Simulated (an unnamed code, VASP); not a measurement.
**Cs2Na6TlBi in VASP and in the unnamed code**

File POSCAR:

```
Cs2Na6TlBi
1.0
    0.0000000000      5.2581510000      5.2581510000
    5.2581510000      0.0000000000      5.2581510000
    5.2581510000      5.2581510000      0.0000000000
Tl Cs Na Bi
1 2 6 1
Direct
    0.5000000000      0.5000000000      0.5000000000
    0.2500000000      0.2500000000      0.2500000000
    0.7500000000      0.7500000000      0.7500000000
    0.7700000000      0.2300000000      0.2300000000
    0.2300000000      0.7700000000      0.2300000000
    0.2300000000      0.7700000000      0.7700000000
    0.7700000000      0.2300000000      0.7700000000
    0.2300000000      0.2300000000      0.7700000000
    0.7700000000      0.7700000000      0.2300000000
    0.0000000000      0.0000000000      0.0000000000
```

INCAR.step1

```
SYSTEM = Cs2Na6TlBi
PREC     = Accurate       ! precision mode
ENCUT    = 520            ! plane-wave cutoff, eV
ISMEAR   = -1             ! smearing method
SIGMA    = 0.1            ! smearing width, eV
LREAL    = .False.        ! projectors in reciprocal space
LASPH    = .True.         ! aspherical terms in the spheres
NELM     = 100            ! most SCF steps
NBANDS   = 55             ! bands
ISYM     = 0            
GGA      = PE             ! functional
ALGO     = Normal         ! electronic algorithm
EDIFF    = 1E-4           ! SCF threshold, eV
LWAVE    = .True.         ! write WAVECAR
LCHARG   = .False.        ! write CHGCAR
```

Contents of INCAR.step2:

```
SYSTEM = Cs2Na6TlBi
PREC     = Accurate       ! precision mode
ENCUT    = 520            ! plane-wave cutoff, eV
EDIFF    = 1E-6           ! SCF threshold, eV
ISMEAR   = -1             ! smearing method
SIGMA    = 0.1            ! smearing width, eV
LREAL    = .False.        ! projectors in reciprocal space
LASPH    = .True.         ! aspherical terms in the spheres
NELM     = 100            ! most SCF steps
ALGO     = Normal         ! electronic algorithm
ISIF     = 2              ! what is computed and relaxed
LWAVE    = .False.        ! write WAVECAR
LCHARG   = .True.         ! write CHGCAR
METAGGA  = R2SCAN         ! meta-GGA
LMIXTAU  = .True.       
LELF     = .True.         ! ELF
LVHAR    = .True.       
NBANDS   = 55             ! bands
ISYM     = 0            
ISTART   = 1
```

KPOINTS

```
regular mesh
0
Gamma
  3 3 3
  0 0 0
```

Input for the unnamed code:

```yaml
crystal:
  lattice:
    - [0.0, 5.258151, 5.258151]
    - [5.258151, 0.0, 5.258151]
    - [5.258151, 5.258151, 0.0]
  atoms:
    - { symbol: Tl, position: [0.5, 0.5, 0.5] }
    - { symbol: Cs, position: [0.25, 0.25, 0.25] }
    - { symbol: Cs, position: [0.75, 0.75, 0.75] }
    - { symbol: Na, position: [0.77, 0.23, 0.23] }
    - { symbol: Na, position: [0.23, 0.77, 0.23] }
    - { symbol: Na, position: [0.23, 0.77, 0.77] }
    - { symbol: Na, position: [0.77, 0.23, 0.77] }
    - { symbol: Na, position: [0.23, 0.23, 0.77] }
    - { symbol: Na, position: [0.77, 0.77, 0.23] }
    - { symbol: Bi, position: [0.0, 0.0, 0.0] }
  symmetry: { detect: false }
kpoints:
  mp_grid: { grid: [3, 3, 3], shift: [0, 0, 0] }
magnetization:
  spin_polarized: false
scf:
  occupations: { method: fermi_dirac }
hamiltonian:
  pseudopotentials: { kind: paw }
  xc: r2scan
basis:
  ecutwfc: 500
output:
  forces: true
  stress: true
  eigenvalues: true
accuracy: medium
```

Alike in both runs: task single point; functional r2SCAN; k mesh 3 × 3 × 3; no spin polarisation.

|  | VASP | unnamed code |
| --- | --- | --- |
| version | VASP 6.6.1 | unnamed code |
| potentials or method | VASP PAW PBE potentials, release 64 (Tl_d, Cs_sv, Na_pv, Bi_d) | PAW plane waves |
| plane-wave cutoff (eV) | 520 | 500 |
| occupations | fermi-dirac, width 0.1 eV | fermi-dirac |
| valence electrons in the cell | 88 | 100 |

|  | VASP | unnamed code | unnamed code less VASP |
| --- | --- | --- | --- |
| gap on the k mesh at the Fermi level (eV) | none | none | - |
| pressure (GPa) | 14.0 | 13.9 | -0.07 |
| rms of the force components (eV/Å) | 1.469 | 1.468 | -0.0009 |

VASP's potentials were made for PBE, not for r2SCAN. Atom by atom the forces differ by 0.001 eV/Å (rms over components). A gap of «none» marks a metal or a gap that the smearing closes. VASP's potentials hold 88 valence electrons a cell and the unnamed code's 100, so a difference there can come from the potentials and not from the codes.

Neither program's run includes spin-orbit coupling.

How long it took:

- unnamed code: 31 s of wall time on 1 thread of an Intel Xeon 6975P-C (Granite Rapids), started by `dft run input.yaml --threads 1 --pin off --max-ram 2560MiB --backend cpu --events-out ev --progress --plain --runs-dir out`.

Each run was timed once on a host shared with other jobs, which can slow it. A time includes anything else that the run computed. The unnamed code was a development build.
